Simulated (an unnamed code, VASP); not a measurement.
Zr4HSe8 in VASP and in the unnamed code

INCAR

```
SYSTEM = Zr4HSe8
PREC = Accurate
ENCUT = 600
EDIFF = 1E-6
ISMEAR = 0
SIGMA = 0.1
LREAL = .False.
LASPH = .True.
NELM = 80
ALGO = Normal
ISIF = 3
LWAVE = .False.
LCHARG = .False.
GGA = PE
IVDW = 12
IBRION = 2
NSW = 90
EDIFFG = -0.0325
```

Contents of KPOINTS:

```
regular mesh
0
Gamma
  3 3 4
  0 0 0
```

The input POSCAR:

```
Zr4HSe8
1.0
    7.4722426138      0.0000000001      0.0000000000
   -3.7361213070      6.4711519268      0.0000000000
    0.0000000000      0.0000000000      6.0363398387
Zr Se H
4 8 1
Direct
    0.0000000000      0.0000000000      0.0000000000
    0.0000000000      0.5000000000      0.0000000000
    0.5000000000      0.0000000000      0.0000000000
    0.5000000000      0.5000000000      0.0000000000
    0.1666666667      0.3333333333      0.2648971153
    0.1666666667      0.8333333333      0.2648971153
    0.6666666667      0.3333333333      0.2648971153
    0.6666666667      0.8333333333      0.2648971153
    0.3333333333      0.1666666667      0.7351028847
    0.3333333333      0.6666666667      0.7351028847
    0.8333333333      0.1666666667      0.7351028847
    0.8333333333      0.6666666667      0.7351028847
    0.0000000000      0.0000000000      0.5000000000
```

Input for the unnamed code:

```yaml
crystal:
  lattice:
    - [7.4722426138, 1.0e-10, 0.0]
    - [-3.736121307, 6.4711519268, 0.0]
    - [0.0, 0.0, 6.0363398387]
  atoms:
    - { symbol: Zr, position: [0.0, 0.0, 0.0] }
    - { symbol: Zr, position: [0.0, 0.5, 0.0] }
    - { symbol: Zr, position: [0.5, 0.0, 0.0] }
    - { symbol: Zr, position: [0.5, 0.5, 0.0] }
    - { symbol: Se, position: [0.1666666667, 0.3333333333, 0.2648971153] }
    - { symbol: Se, position: [0.1666666667, 0.8333333333, 0.2648971153] }
    - { symbol: Se, position: [0.6666666667, 0.3333333333, 0.2648971153] }
    - { symbol: Se, position: [0.6666666667, 0.8333333333, 0.2648971153] }
    - { symbol: Se, position: [0.3333333333, 0.1666666667, 0.7351028847] }
    - { symbol: Se, position: [0.3333333333, 0.6666666667, 0.7351028847] }
    - { symbol: Se, position: [0.8333333333, 0.1666666667, 0.7351028847] }
    - { symbol: Se, position: [0.8333333333, 0.6666666667, 0.7351028847] }
    - { symbol: H, position: [0.0, 0.0, 0.5] }
basis:
  ecutwfc: 420
kpoints:
  mp_grid: { grid: [3, 3, 4] }
hamiltonian:
  xc: pbe
  dispersion: d3bj
scf:
  occupations: { method: gaussian, width: 0.1 }
output:
  forces: true
  stress: true
  eigenvalues: true
relax:
  adjacent_minimum: "off"
  f_tol: 0.0325
  max_steps: 70
  cell: { stress_tol: 0.24 }
```

Alike in both runs: task relaxation of cell and atoms; functional PBE; dispersion D3(BJ); k mesh 3 × 3 × 4; occupations gaussian, width 0.1 eV; no spin polarisation.

|  | VASP | unnamed code |
| --- | --- | --- |
| version | VASP 6.6.1 | unnamed code |
| potentials or method | VASP PAW PBE potentials, release 64 (Zr_sv, Se, H) | scalar-relativistic, plane waves, PAW |
| plane-wave cutoff (eV) | 600 | 420 |
| valence electrons in the cell | 97 | 177 |

```tsv
	VASP	unnamed code	unnamed code less VASP
gap on the k mesh at the Fermi level, each at its own relaxed structure (eV)	none	none	-
relaxed volume (Å³/atom)	21.78	21.77	-0.012
relaxed length of the cell vector where the two differ most in proportion (Å)	5.846	5.851	+0.0051
```

A gap of «none» marks a metal or a gap that the smearing closes. VASP's potentials hold 97 valence electrons a cell and the unnamed code's 177, so a difference there can come from the potentials and not from the codes.

Run times:

|  | VASP | unnamed code |
| --- | --- | --- |
| wall time | not given | 58 s |
| run on | 1 core | 2 threads |
| processor | Intel Xeon Platinum 8259CL (Skylake/Cascade Lake) | Arm Neoverse V2 |
| launch command | `mpirun -np 1 vasp_std > vasp.out` | `dft run input.yaml --threads 2 --pin off --max-ram 5120MiB --backend cpu --events-out ev --progress --plain --runs-dir out` |

Each time is that of a single run on a host shared with other jobs, which can slow it. The unnamed code's time covers its whole relaxation, of 6 steps. The unnamed code was a development build.
